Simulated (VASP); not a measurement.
Wanted: the native input for a VASP 6.6.1 run.

| Quantity | Value |
| --- | --- |
| Task | single point |
| Functional | PBE |
| Potentials or basis | VASP PAW PBE potentials, release 64 (Ti_sv, O) |
| Cutoff | 600 eV |
| k mesh | 6 × 6 × 10 |
| Occupations | gaussian, width 0.02 eV |
| Spin | no spin polarisation |
| Dipole correction | no |
| Further INCAR settings | ALGO = Normal; EDIFF = 1e-06; NBANDS = 33 |

The structure of TiO2 lies in POSCAR:

```
TiO2
1.0
    4.6435666772      0.0000000000      0.0000000000
    0.0000000000      4.6435666772      0.0000000000
    0.0000000000      0.0000000000      2.9636457678
Ti O
2 4
Direct
    0.0000000000      0.0000000000      0.0000000000
    0.5000000000      0.5000000000      0.5000000000
    0.3051199244      0.3051199244      0.0000000000
    0.6948800756      0.6948800756      0.0000000000
    0.1948800756      0.8051199244      0.5000000000
    0.8051199244      0.1948800756      0.5000000000
```

These files were run (other wordings do the same):

INCAR

```
  PREC = Accurate
  ENCUT = 600
  EDIFF = 1E-6
  ISMEAR = 0
  SIGMA = 0.02
  LREAL = False
  LASPH = True
  NELM = 120
  ALGO = Normal
  ISIF = 2
  LWAVE = False
  LCHARG = False
  GGA = PE
  NBANDS = 33
  GGA_COMPAT = False
```

KPOINTS

```
Automatic mesh
0
Gamma
  6 6 10
```

Potentials or basis: VASP PAW PBE potentials, release 64 (Ti_sv, O).

Launch:

```sh
$ cat potpaw_PBE.64/Ti_sv/POTCAR potpaw_PBE.64/O/POTCAR > POTCAR
$ mpirun -np 1 vasp_std > vasp.out
```

It gave:

```yaml
Pressure: 0.4 GPa
Largest_force: 0.026 eV/Å
Band_gap_on_the_k_mesh: 1.84 eV
```

Wall time 4.4 min on 1 thread of Intel Xeon 8481C, on a shared host, peak memory 0.26 GiB.
